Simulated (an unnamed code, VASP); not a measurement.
## One calculation of AlH8, two programs

```
Al H
1.0
    -3.70569    3.70569    1.72874
     3.70569   -3.70569    1.72874
     3.70569    3.70569   -1.72874
Al H
1 8
Direct
  0.00000 0.00000 0.00000
  0.40243 0.40243 0.80487
  0.59757 0.59757 0.19513
  0.59757 0.40243 0.00000
  0.00000 0.54937 0.54937
  0.45063 0.00000 0.45063
  0.54937 0.00000 0.54937
  0.00000 0.45063 0.45063
  0.40243 0.59757 0.00000
```

Change from the starting cell: species swapped into the TiPt8 type (I4/mmm, No. 139).

Alike in both runs: functional PBE; k mesh 12 × 12 × 12; occupations gaussian, width 0.1 eV; no spin polarisation.

The unnamed code relaxed the structure, and its values are those at the end. VASP's run is a single point on that final structure, the one shown.

```csv
,VASP,unnamed code
version,VASP 6.6.1,unnamed code
potentials or method,"VASP PAW PBE potentials, release 64 (Al, H)","scalar-relativistic, plane waves, PAW"
plane-wave cutoff (eV),520,420
valence electrons in the cell,11,11
```

|  | VASP | unnamed code | unnamed code less VASP |
| --- | --- | --- | --- |
| gap on the k mesh at the Fermi level (eV) | none | none | - |
| pressure (GPa) | -0.2 | 0.0 | +0.19 |
| rms of the force components (eV/Å) | 0.004 | 0.001 | -0.0024 |

A gap of «none» marks a metal or a gap that the smearing closes.

Time and hardware:

|  | unnamed code | VASP |
| --- | --- | --- |
| wall time | 5.1 min | not given |
| run on | 1 thread | 1 core |
| processor | Arm Neoverse N1 | Intel Xeon Platinum 8559C (Emerald Rapids) |
| launch command | `dft run input.yaml --threads 1 --pin off --max-ram 2560MiB --backend cpu --events-out ev --progress --plain --runs-dir out` | `mpirun -np 1 vasp_std > vasp.out` |

Each run was timed once on a shared host, so it is rough. The unnamed code's time covers its whole relaxation, of 14 steps. The unnamed code was a development build. These times show the scale of the cost.
